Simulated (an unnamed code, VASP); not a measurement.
## Two plane-wave programs on ZrH

```xyz
4
Lattice="3.1903 0.0000 0.0000 0.0000 3.1903 0.0000 0.0000 0.0000 4.9905" Properties=species:S:1:pos:R:3 pbc="T T T"
Zr    0.0000    1.5951    0.0000
Zr    1.5951    0.0000    2.4953
H     0.0000    0.0000    3.7429
H     0.0000    0.0000    1.2476
```

Alike in both runs: task single point; functional PBEsol; k mesh 14 × 14 × 8; occupations gaussian, width 0.1 eV; no spin polarisation.

```csv
,VASP,unnamed code
version,VASP 6.6.1,unnamed code
potentials or method,"VASP PAW PBE potentials, release 64 (Zr_sv, H), cutoff 520 eV","scalar-relativistic, plane waves, PAW"
valence electrons in the cell,26,26
```

|  | VASP | unnamed code | unnamed code less VASP |
| --- | --- | --- | --- |
| gap on the k mesh at the Fermi level (eV) | none | none | - |
| pressure (GPa) | 0.1 | 0.0 | -0.04 |

VASP's potentials were made for PBE, not for PBEsol. A gap of «none» marks a metal or a gap that the smearing closes.

Run times:

- unnamed code: 47 s of wall time on 1 thread of an Arm Neoverse V2, started by `dft run input.yaml --threads 1 --pin off --max-ram 2560MiB --backend cpu --events-out ev --progress --plain --runs-dir out`.

Each time is that of a single run on a shared host, so it is rough. A run may also have computed things that aren't shown. The unnamed code was a development build.
